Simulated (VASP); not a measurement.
Crystal: SrHgIr3.

```xyz
5
Lattice="4.5274 0.0000 0.0000 0.0000 4.5274 0.0000 0.0000 0.0000 4.5274" Properties=species:S:1:pos:R:3 pbc="T T T"
Sr    0.0000    0.0000    0.0000
Hg    2.2637    2.2637    2.2637
Ir    0.0000    2.2637    2.2637
Ir    2.2637    0.0000    2.2637
Ir    2.2637    2.2637    0.0000
```

| Item | Value |
| --- | --- |
| Program | VASP 6.6.1 |
| Task | relaxation of cell and atoms |
| Functional | PBE |
| Potentials or basis | VASP PAW PBE potentials, release 64 (Sr_sv, Hg, Ir) |
| Cutoff | 600 eV |
| k mesh | 4 × 4 × 4 |
| Occupations | gaussian, width 0.1 eV |
| Spin | no spin polarisation |

At the start: pressure 61.1 GPa; volume 18.56 Å³/atom.

Question: How do energy, volume and symmetry change on relaxing?

Answer: Over 5 steps the energy falls by 956.2 meV/atom and the volume is 25.35 Å³/atom (+36.6 %); space group Pm-3m (No. 221, to 0.1 Å) before and after.

Step by step:
| step | energy change (eV) | largest force (eV/Å) | pressure (GPa) | volume (Å³) |
| --- | --- | --- | --- | --- |
| 1 | 0.0000 | 0.0000 | 61.08 | 92.80 |
| 2 | 1.5221 | 0.0000 | -11.33 | 223.96 |
| 3 | -4.6871 | 0.0000 | -4.12 | 133.80 |
| 4 | -4.7638 | 0.0000 | -1.88 | 129.76 |
| 5 | -4.7811 | 0.0000 | 0.11 | 126.73 |

Final structure:
```
CELL_PARAMETERS angstrom
5.02298 0.00000 0.00000
0.00000 5.02298 0.00000
0.00000 0.00000 5.02298
ATOMIC_POSITIONS crystal
Sr 0.00000 0.00000 0.00000
Hg 0.50000 0.50000 0.50000
Ir 0.00000 0.50000 0.50000
Ir 0.50000 0.00000 0.50000
Ir 0.50000 0.50000 0.00000
```

Caveat: the volume moved by over 15 % at a fixed basis, so the end points are rough.

Run time: the PBE cell relaxation behind this (5 atoms in its input) took 2 min (wall time) on one MPI rank of Intel Xeon 8481C. Command: `mpirun -np 1 vasp_std > vasp.out`. The host was shared with other jobs, which can slow a run.
